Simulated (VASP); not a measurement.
Runs of VASP 6.6.1 on TiSi2. The structure is that of space group Cmcm (No. 63), or close to it. The cells are those of the table. 

```csv
cell,gap on the mesh (eV),pressure (GPa),largest force (eV/Å)
"a = 6.949, b = 6.949, c = 3.483 Å, angles 90.0, 90.0, 151.2°, 6 atoms",none,10.3,0.08
"a = 7.121, b = 7.121, c = 3.436 Å, angles 90.0, 90.0, 152.3°, 6 atoms",none,11.7,0.35
"a = 6.602, b = 6.602, c = 3.543 Å, angles 90.0, 90.0, 149.1°, 6 atoms",none,(a),0.79
"a = 7.041, b = 7.041, c = 3.419 Å, angles 90.0, 90.0, 152.1°, 6 atoms",none,15.5,0.26
```

Alike in all rows: task single point; level PBE; potentials or basis VASP PAW PBE potentials, release 64 (Ti_sv, Si); no spin polarisation; k mesh 12 × 12 × 12; cutoff (eV) 520; smearing gaussian 0.15 eV.

Q: Estimate the missing entries.

A: (a) 12.8.

Caveats: the stress differs along the axes, from 6 to 13 GPa (at least some runs); the stress differs along the axes, from 0 to 18 GPa (at least some runs); the stress differs along the axes, from 8 to 20 GPa (at least some runs); the stress differs along the axes, from 4 to 22 GPa (at least some runs).

A gap of «none» marks levels without a gap at the run's occupations.

Cost: 4 timed runs behind this (PBE single point; inputs of 6 atoms) took 14 to 26 min of wall time each, on one MPI rank of Intel Xeon 6975P-C (Granite Rapids) or Intel Xeon Platinum 8559C (Emerald Rapids). Launch command: `mpirun -np 1 vasp_std > vasp.out`. The hosts were shared, so the times are rough.
